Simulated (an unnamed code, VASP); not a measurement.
# Two plane-wave programs on Co

```
Co
1.0
     2.45640    0.00000    0.00000
    -1.22820    2.12730    0.00000
     0.00000    0.00000    3.97209
Co
2
Cartesian
  0.0000 1.4182 0.9930
  1.2282 0.7091 2.9791
```

Alike in both runs: functional PBEsol; k mesh 20 × 20 × 11; occupations fermi-dirac, width 0.1 eV; collinear spin.

The unnamed code relaxed the structure, and its values are those at the end. VASP's run is a single point on that final structure, the one shown.

|  | VASP | unnamed code |
| --- | --- | --- |
| version | VASP 6.6.1 | unnamed code |
| potentials or method | VASP PAW PBE potentials, release 64 (Co) | PAW with the unnamed code's default frozen-core files, scalar-relativistic |
| plane-wave cutoff (eV) | 600 | 420 |
| valence electrons in the cell | 18 | 34 |

```tsv
	VASP	unnamed code	unnamed code less VASP
pressure (GPa)	-1.0	0.0	+1.03
net moment per atom (μB)	1.56	1.57	+0.005
size of the moment on the site where the two differ most (μB)	1.57	1.63	+0.061
```

VASP's potentials were made for PBE, not for PBEsol. Site moments also hang on the region over which each program counts them. The functional is the same, so the differences come from potentials, cutoffs and numerics. VASP's potentials hold 18 valence electrons a cell and the unnamed code's 34, so a difference there can come from the potentials and not from the codes.

Cost of the runs:

- unnamed code: 37 s of wall time on 3 threads of an Intel Xeon Platinum 8488C (Sapphire Rapids), started by `dft run input.yaml --threads 3 --pin off --max-ram 9216MiB --backend cpu --events-out ev --progress --plain --runs-dir out`.

Each time is that of a single run on a shared host, so it is rough. The unnamed code's time covers its whole relaxation, of 7 steps. The unnamed code was a development build. These times show the scale of the cost.
